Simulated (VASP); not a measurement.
# AgBiBr2 (P1) in VASP: single point with PBE0

Aim: the single point of AgBiBr2 with PBE0.

All numbers are computed with VASP 6.6.1; they aren't measurements. Logs are shortened: lines on timing, memory, paths and dates and some standing lists are left out, and cuts for length are marked.

**1. The cell of the first run**

The typed cell holds 8 atoms: a = 6.640 Å, b = 6.640 Å, c = 6.639 Å, α = 107.27°, β = 107.25°, γ = 114.00°.

**2. Single point, PBE0**

POSCAR

```
AgBiBr2
1.0
   -3.9372196800      3.9378662000      3.6161826200
    3.9370128300     -3.9380270900      3.6161316500
    3.9368939200      3.9377013200     -3.6163574900
Br Bi Ag
4 2 2
Direct
    0.6805520000      0.1811260000      0.8568940000
    0.1815200000      0.3147970000      0.5088660000
    0.3167820000      0.8190430000      0.1383850000
    0.8042910000      0.6805470000      0.5033070000
    0.2531090000      0.2524570000      0.0056620000
    0.7624990000      0.7563530000      0.9895500000
    0.2494560000      0.7456630000      0.5021020000
    0.7537450000      0.2527880000      0.5057850000
```

INCAR.step1

```
SYSTEM = AgBiBr2
ALGO = Normal
EDIFF = 1E-5
ENCUT = 520
GGA = PE
ISIF = 2
ISMEAR = -1
LASPH = .TRUE.
LCHARG = .FALSE.
LREAL = .FALSE.
LWAVE = .TRUE.
NBANDS = 50
NELM = 100
PREC = Accurate
SIGMA = 0.1
```

INCAR.step2

```
SYSTEM = AgBiBr2
AEXX = 0.25
ALGO = Normal
EDIFF = 1E-6
ENCUT = 520
GGA = PE
ISIF = 2
ISMEAR = -1
ISTART = 1
LASPH = .TRUE.
LCHARG = .FALSE.
LHFCALC = .TRUE.
LREAL = .FALSE.
LWAVE = .FALSE.
NBANDS = 50
NELM = 100
PREC = Accurate
PRECFOCK = Fast
SIGMA = 0.1
```

KPOINTS

```
k-points
0
G
  2 2 2
  0 0 0
```

Potentials or basis: VASP PAW PBE potentials, release 64 (Br, Bi_d, Ag).

Run with:

```console
$ cat potpaw_PBE.64/Br/POTCAR potpaw_PBE.64/Bi_d/POTCAR potpaw_PBE.64/Ag/POTCAR > POTCAR
$ cp INCAR.step1 INCAR
$ mpirun -np 1 vasp_std > vasp.out
$ cp INCAR.step2 INCAR
$ mpirun -np 1 vasp_std > vasp.out
```

OUTCAR:

```text
SYSTEM = AgBiBr2
   AEXX = 0.25
   EDIFF = 1E-6
   ENCUT = 520
   GGA = PE
   ISIF = 2
   ISMEAR = -1
   ISTART = 1
   LASPH = .TRUE.
   LHFCALC = .TRUE.
   LREAL = .FALSE.
   NELM = 100
   PREC = Accurate
   PRECFOCK = Fast

 ion  position               nearest neighbor table
   1  0.681  0.181  0.857-   8 2.65   7 2.71
   2  0.182  0.315  0.509-   8 2.69   7 2.73
   3  0.317  0.819  0.138-   7 2.73   8 2.74   6 3.32
   4  0.804  0.681  0.503-   8 2.73   7 2.81   6 3.23   5 3.34
   5  0.253  0.252  0.006-   4 3.34   6 3.51   6 3.72
   6  0.762  0.756  0.990-   4 3.23   3 3.32   5 3.51   5 3.72
   7  0.249  0.746  0.502-   1 2.71   2 2.73   3 2.73   4 2.81   8 3.59
   8  0.754  0.253  0.506-   1 2.65   2 2.69   4 2.73   3 2.74   7 3.59

  LATTYP: Found a triclinic cell.
 ALAT       =     6.6394779101
 B/A-ratio  =     2.4806133947
 C/A-ratio  =     1.1859225780
 COS(alpha) =     0.0000107449
 COS(beta)  =     0.5929434177
 COS(gamma) =     0.7619714764

  Lattice vectors:

 A1 = (  -3.9368939200,  -3.9377013200,   3.6163574900)
 A2 = (  -0.0000879400,  -7.8758893000,  14.4648034100)
 A3 = (  -7.8739067500,   0.0003257700,   0.0002258400)

Analysis of symmetry for initial positions (statically):
=====================================================================
 Subroutine PRICEL returns:
 Original cell was already a primitive cell.

 Routine SETGRP: Setting up the symmetry group for a
 triclinic supercell.

 Subroutine GETGRP returns: Found  1 space group operations
 (whereof  1 operations were pure point group operations)
 out of a pool of  2 trial point group operations.

The static configuration has the point symmetry C_1 .

Analysis of symmetry for dynamics (positions and initial velocities):
=====================================================================
 Subroutine PRICEL returns:
 Original cell was already a primitive cell.

 Routine SETGRP: Setting up the symmetry group for a
 triclinic supercell.

 Subroutine GETGRP returns: Found  1 space group operations
 (whereof  1 operations were pure point group operations)
 out of a pool of  2 trial point group operations.

The dynamic configuration has the point symmetry C_1 .

 Subroutine INISYM returns: Found  1 space group operations
 (whereof  1 operations are pure point group operations),
 and found     1 'primitive' translations

----------------------------------------------------------------------------------------

                                     Primitive cell

  volume of cell :     224.2433

  direct lattice vectors                    reciprocal lattice vectors
    -3.937219680  3.937866200  3.616182620     0.000009219  0.126978047  0.138271153
     3.937012830 -3.938027090  3.616131650     0.127005724  0.000008324  0.138271960
     3.936893920  3.937701320 -3.616357490     0.127007012  0.126980230  0.000006457

  length of vectors
     6.639673618  6.639618626  6.639477910     0.187729423  0.187748739  0.179596102

  position of ions in fractional coordinates (direct lattice)
     0.680552000  0.181126000  0.856894000
     0.181520000  0.314797000  0.508866000
     0.316782000  0.819043000  0.138385000
     0.804291000  0.680547000  0.503307000
     0.253109000  0.252457000  0.005662000
     0.762499000  0.756353000  0.989550000
     0.249456000  0.745663000  0.502102000
     0.753745000  0.252788000  0.505785000

  ion indices of the primitive-cell ions
   primitive index   ion index
                 1           1
                 2           2
                 3           3
                 4           4
                 5           5
                 6           6
                 7           7
                 8           8

----------------------------------------------------------------------------------------

 KPOINTS: k-points

Automatic generation of k-mesh.
 Grid dimensions read from file:
 generate k-points for:    2    2    2

 Generating k-lattice:

  Cartesian coordinates                     Fractional coordinates (reciprocal lattice)
     0.000004610  0.063489023  0.069135576     0.500000000 -0.000000000  0.000000000
     0.063502862  0.000004162  0.069135980     0.000000000  0.500000000  0.000000000
     0.063503506  0.063490115  0.000003229    -0.000000000  0.000000000  0.500000000

  Length of vectors
     0.093864711  0.093874370  0.089798051

  Shift w.r.t. Gamma in fractional coordinates (k-lattice)
     0.000000000  0.000000000  0.000000000

 Subroutine IBZKPT returns following result:
 ===========================================

 Found      8 irreducible k-points:

 Following reciprocal coordinates:
            Coordinates               Weight
  0.000000  0.000000  0.000000      1.000000
  0.500000  0.000000  0.000000      1.000000
  0.000000  0.500000  0.000000      1.000000
  0.500000  0.500000  0.000000      1.000000
  0.000000  0.000000  0.500000      1.000000
  0.500000  0.000000  0.500000      1.000000
  0.000000  0.500000  0.500000      1.000000
  0.500000  0.500000  0.500000      1.000000
   k-points           NKPTS =      8   k-points in BZ     NKDIM =      8   number of bands    NBANDS=     50
   number of dos      NEDOS =    301   number of ions     NIONS =      8
   total plane-waves  NPLWV = 125000
   dimension x,y,z NGX =    50 NGY =   50 NGZ =   50
   dimension x,y,z NGXF=   100 NGYF=  100 NGZF=  100
   ions per type =               4   2   2
   NGX,Y,Z   is equivalent  to a cutoff of  12.52, 12.52, 12.52 a.u.
   NGXF,Y,Z  is equivalent  to a cutoff of  25.04, 25.04, 25.04 a.u.
 SYSTEM =  AgBiBr2
   PREC   = accura    normal or accurate (medium, high low for compatibility)
   ISTART =      1    job   : 0-new  1-cont  2-samecut
   ICHARG =      0    charge: 1-file 2-atom 10-const
   ISPIN  =      1    spin polarized calculation?
   LNONCOLLINEAR =      F non collinear calculations
   LSORBIT =      F    spin-orbit coupling
   LASPH  =      T    aspherical Exc in radial PAW
   ENCUT  =  520.0 eV  38.22 Ry    6.18 a.u.  12.35 12.35 12.35*2*pi/ulx,y,z
   NELM   =    100;   NELMIN=  2; NELMDL=  0     # of ELM steps
   EDIFF  = 0.1E-05   stopping-criterion for ELM
   LREAL  =      F    real-space projection
   EDIFFG = 0.1E-04   stopping-criterion for IOM
   NSW    =      0    number of steps for IOM
   IBRION =     -1    ionic relax: 0-MD 1-quasi-New 2-CG
   NFREE  =      0    steps in history (QN), initial steepest desc. (CG)
   ISIF   =      2    stress and relaxation
   ISYM   =      3    0-nonsym 1-usesym 2-fastsym
   POTIM  = 0.5000    time-step for ionic-motion
   TEBEG  =    0.0;   TEEND  =   0.0 temperature during run
   PSTRESS=    0.0 pullay stress
   NELECT =      80.0000    total number of electrons
   NUPDOWN=      -1.0000    fix difference up-down
   EMIN   =  10.00;   EMAX   =-10.00  energy-range for DOS
   EFERMI =   0.00;   METHOD = LEGACY
   ISMEAR =    -1;   SIGMA  =   0.10  broadening in eV -4-tet -1-fermi 0-gaus
   EFERMI_NEDOS =   21; number of points for ismear=-14 and -15
   IALGO  =     38    algorithm
   IMIX   =      1    mixing-type and parameters
     AMIX     =   0.40;   BMIX     =  1.00
     AMIX_MAG =   1.60;   BMIX_MAG =  1.00
  volume/ion in A,a.u.               =      28.03       189.16
  Fermi-wavevector in a.u.,A,eV,Ry     =   1.161088  2.194138 18.342349  1.348125
  Thomas-Fermi vector in A             =   2.297663
   LORBIT       =      0    0 simple, 1 ext, 2 COOP (PROOUT), +10 PAW based schemes
   GGA     = PE    functional components
   LHFCALC =     T    Hartree Fock is set to
   PRECFOCK=fast      Normal, Fast or Accurate (Low or Medium for compatibility)
   ENCUT4O =  -1.0   cutoff for four orbital integrals eV
   NKREDX  =     1    reduce k-point grid by
   NKREDY  =     1    reduce k-point grid by
   NKREDZ  =     1    reduce k-point grid by
   AEXX    =    0.2500 exact exchange contribution
   HFSCREEN=    0.0000 screening length (either q_TF or 0.3 A-1)
   HFSCREENC=   0.0000 screening length for correlation (either q_TF or 0.3 A-1)
   ENCUTFOCK=  -1.0 apply spherical cutoff to Coloumb kernel
   IVDW    =     0    specifies the selected vdW correction
   LEPSILON=     F    determine dielectric tensor
   LRPA    =     F    only Hartree local field effects (RPA)
 non-spin polarized calculation
  energy-cutoff  :      520.00
  volume of cell :      224.24
 maximum number of plane-waves:      6046
 NGX is ok and might be reduce to    50
  NGX = 28; NGY = 28; NGZ = 28

 number of electron      79.9999998 magnetization

 Free energy of the ion-electron system (eV)
  ---------------------------------------------------
  ext. energy  EPLUGINS =         0.00000000
  ---------------------------------------------------
  free energy    TOTEN  =       -28.08239894 eV

  energy without entropy =      -28.06659328  energy(sigma->0) =      -28.07449611

 E-fermi :   4.5074     XC(G=0):  -7.4944

 val. band max:        4.1196781835   @ k =   0.0000   0.0000   0.5000
 cond. band min:       4.8683441980   @ k =   0.0000   0.5000   0.0000
 fundamental gap:      0.7486660145
 Fermi energy:         4.5074327991

 k-point     1 :       0.0000    0.0000    0.0000
  band No.  band energies     occupation
      1     -21.3306      2.00000
      2     -21.3268      2.00000
      3     -21.3251      2.00000
      4     -21.3207      2.00000
      5     -21.2598      2.00000
      6     -21.2472      2.00000
[... 42 lines left out ...]
     49      11.5963      0.00000
     50      11.8761      0.00000

 k-point     2 :       0.5000    0.0000    0.0000
  band No.  band energies     occupation
      1     -21.3288      2.00000
      2     -21.3258      2.00000
      3     -21.3248      2.00000
      4     -21.3198      2.00000
      5     -21.2462      2.00000
      6     -21.2377      2.00000
[... 42 lines left out ...]
     49      11.0378      0.00000
     50      11.1156      0.00000

 k-point     3 :       0.0000    0.5000    0.0000
  band No.  band energies     occupation
      1     -21.3284      2.00000
      2     -21.3260      2.00000
      3     -21.3247      2.00000
      4     -21.3197      2.00000
      5     -21.2464      2.00000
      6     -21.2381      2.00000
[... 42 lines left out ...]
     49      11.0371      0.00000
     50      11.1303      0.00000

 k-point     4 :       0.5000    0.5000    0.0000
  band No.  band energies     occupation
      1     -21.3303      2.00000
      2     -21.3264      2.00000
      3     -21.3248      2.00000
      4     -21.3204      2.00000
      5     -21.2597      2.00000
      6     -21.2468      2.00000
[... 42 lines left out ...]
     49      10.7366      0.00000
     50      10.9728      0.00000

 k-point     5 :       0.0000    0.0000    0.5000
  band No.  band energies     occupation
      1     -21.3301      2.00000
      2     -21.3266      2.00000
      3     -21.3250      2.00000
      4     -21.3200      2.00000
      5     -21.2592      2.00000
      6     -21.2463      2.00000
[... 42 lines left out ...]
     49      10.7926      0.00000
     50      10.9813      0.00000

 k-point     6 :       0.5000    0.0000    0.5000
  band No.  band energies     occupation
      1     -21.3292      2.00000
      2     -21.3259      2.00000
      3     -21.3248      2.00000
      4     -21.3203      2.00000
      5     -21.2454      2.00000
      6     -21.2370      2.00000
[... 42 lines left out ...]
     49      10.9968      0.00000
     50      11.1503      0.00000

 k-point     7 :       0.0000    0.5000    0.5000
  band No.  band energies     occupation
      1     -21.3287      2.00000
      2     -21.3261      2.00000
      3     -21.3245      2.00000
      4     -21.3204      2.00000
      5     -21.2455      2.00000
      6     -21.2373      2.00000
[... 42 lines left out ...]
     49      11.0221      0.00000
     50      11.1014      0.00000

 k-point     8 :       0.5000    0.5000    0.5000
  band No.  band energies     occupation
      1     -21.3303      2.00000
      2     -21.3263      2.00000
      3     -21.3252      2.00000
      4     -21.3195      2.00000
      5     -21.2593      2.00000
      6     -21.2459      2.00000
[... 42 lines left out ...]
     49      10.5340      0.00000
     50      11.5424      0.00000

------------------------ aborting loop because EDIFF is reached ----------------------------------------

  FORCE on cell =-STRESS in cart. coord.  units (eV):
  Direction    XX          YY          ZZ          XY          YZ          ZX
  --------------------------------------------------------------------------------------
  -------------------------------------------------------------------------------------
  Total       -0.3457021     -0.7031056     -2.8425405      0.2516126     -0.3044289     -0.3221806
  in kB       -2.4699785     -5.0235614    -20.3094345      1.7977260     -2.1750889     -2.3019218
  external PRESSURE =      -9.2676582 kB  Pullay stress =       0.0000000 kB

 VOLUME and BASIS-vectors are now :
 -----------------------------------------------------------------------------
  energy-cutoff  :      520.00
  volume of cell :      224.24
      direct lattice vectors                 reciprocal lattice vectors
    -3.937219680  3.937866200  3.616182620     0.000009219  0.126978047  0.138271153
     3.937012830 -3.938027090  3.616131650     0.127005724  0.000008324  0.138271960
     3.936893920  3.937701320 -3.616357490     0.127007012  0.126980230  0.000006457

 POSITION                                       TOTAL-FORCE (eV/Angst)
 -----------------------------------------------------------------------------------
      1.40711      5.34084      0.01714         0.552133      0.518640     -0.112616
      2.52803      1.47888     -0.04548        -0.241844      0.465940      0.036890
      2.52215     -1.43305      3.60686        -0.408906     -0.382220      0.028614
      1.49412      2.46905      3.54927         0.064873     -0.472319      0.070724
      0.01967      0.02482      1.80773         0.269247      0.047392     -0.591015
      3.87140      3.92063      1.91384        -0.164773      0.003554      0.600868
      3.93024      0.02301      1.78271         0.024567     -0.073097     -0.118819
      0.01879      3.96429      1.81069        -0.095297     -0.107889      0.085354
 -----------------------------------------------------------------------------------
    total drift:                               -0.000195     -0.000838     -0.000048

  FREE ENERGIE OF THE ION-ELECTRON SYSTEM (eV)
  ---------------------------------------------------
  free  energy   TOTEN  =       -28.0823989369 eV

  energy  without entropy=      -28.0665932788  energy(sigma->0) =      -28.07449611
```

Wall time 24 min (1 thread of Intel Xeon 6975P-C (Granite Rapids), shared host); peak memory 0.45 GiB.

What came out:

```yaml
Free_energy: -28.0824 eV
Pressure: -0.9 GPa
Largest_force: 0.766 eV/Å
Band_gap_on_the_k_mesh: zero (bands 40 and 41 overlap by 2.58 eV)
```

Forces in eV/Å, atoms in the order of the input:
```
Br   0.552  0.519 -0.113
Br  -0.242  0.466  0.037
Br  -0.409 -0.382  0.029
Br   0.065 -0.472  0.071
Bi   0.269  0.047 -0.591
Bi  -0.165  0.004  0.601
Ag   0.025 -0.073 -0.119
Ag  -0.095 -0.108  0.085
```

Stress tensor (GPa, compression positive):
```
-0.25  0.18 -0.23
 0.18 -0.50 -0.22
-0.23 -0.22 -2.03
```

Levels at points of the mesh, in eV from the Fermi level:
```csv
k point,band 37,band 38,band 39,band 40,band 41,band 42,band 43,band 44
"(0.00, 0.00, 0.00)",-3.41,-3.37,0.58,1.91,2.02,2.11,2.26,2.30
"(0.50, 0.00, 0.00)",-3.37,-3.31,-0.80,0.42,0.94,1.13,1.95,2.12
"(0.00, 0.50, 0.00)",-3.39,-3.31,-0.89,0.36,1.01,1.02,1.87,2.09
"(0.50, 0.50, 0.00)",-3.45,-3.04,-1.23,-0.80,-0.42,2.33,2.48,3.38
"(0.00, 0.00, 0.50)",-3.41,-2.99,-1.32,-0.87,-0.39,2.20,2.35,3.40
"(0.50, 0.00, 0.50)",-3.37,-3.33,-0.72,-0.54,0.99,1.13,1.86,2.15
"(0.00, 0.50, 0.50)",-3.39,-3.33,-0.79,-0.54,0.92,0.98,1.87,2.14
"(0.50, 0.50, 0.50)",-3.25,-3.23,-2.69,-0.72,-0.67,-0.45,0.42,3.29
```

Caveat: the k points lie up to 0.59 Å⁻¹ apart, too coarse for converged energies and pressures of a metal; the PAW data sets were made with another functional, which shifts forces and pressure a little; spin-orbit coupling is left out, which moves the levels of the heavy elements.

The gap in the log of VASP goes by the Fermi energy; the results here count the filled bands.